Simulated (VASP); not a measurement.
Input of a VASP 6.6.1 run:

INCAR

```
SYSTEM = Cr
PREC = Accurate
ENCUT = 520
EDIFF = 1E-6
ISMEAR = 0
SIGMA = 0.1
LREAL = .False.
LASPH = .True.
NELM = 100
ALGO = Fast
ISIF = 2
LWAVE = .False.
LCHARG = .True.
GGA = PS
LELF = .True.
LVHAR = .True.
NBANDS = 19
```

KPOINTS

```
Automatic mesh
0
Gamma
  38 38 38
  0 0 0
```

POSCAR

```
Cr
1.0
    2.7835298009      0.0000000000      0.0000000000
    0.0000000000      2.7835298009      0.0000000000
    0.0000000000      0.0000000000      2.7835298009
Cr
2
Direct
    0.0000000000      0.0000000000      0.0000000000
    0.5000000000      0.5000000000      0.5000000000
```

Potentials or basis: VASP PAW PBE potentials, release 64 (Cr_pv).

Launch:

```sh
$ cat potpaw_PBE.64/Cr_pv/POTCAR > POTCAR
$ mpirun -np 1 vasp_std > vasp.out
```

**Question.** What does it give for the pressure?

**Answer.** 9.1 GPa.

**Question.** Predict the band gap on the k mesh.

**Answer.** Zero (bands 12 and 13 overlap by 1.70 eV).

Caveat: the cell stands under pressure; the PAW data sets were made with another functional, which shifts forces and pressure a little; the run has no spin polarisation. Spin polarisation is off, so any magnetic state and its effect on volume and gap are missing.

Run time: the PBEsol single point behind this (2 atoms in its input) took 8.8 min of wall time on one MPI rank of Intel Xeon Platinum 8259CL (Skylake/Cascade Lake). The host was shared with other jobs.
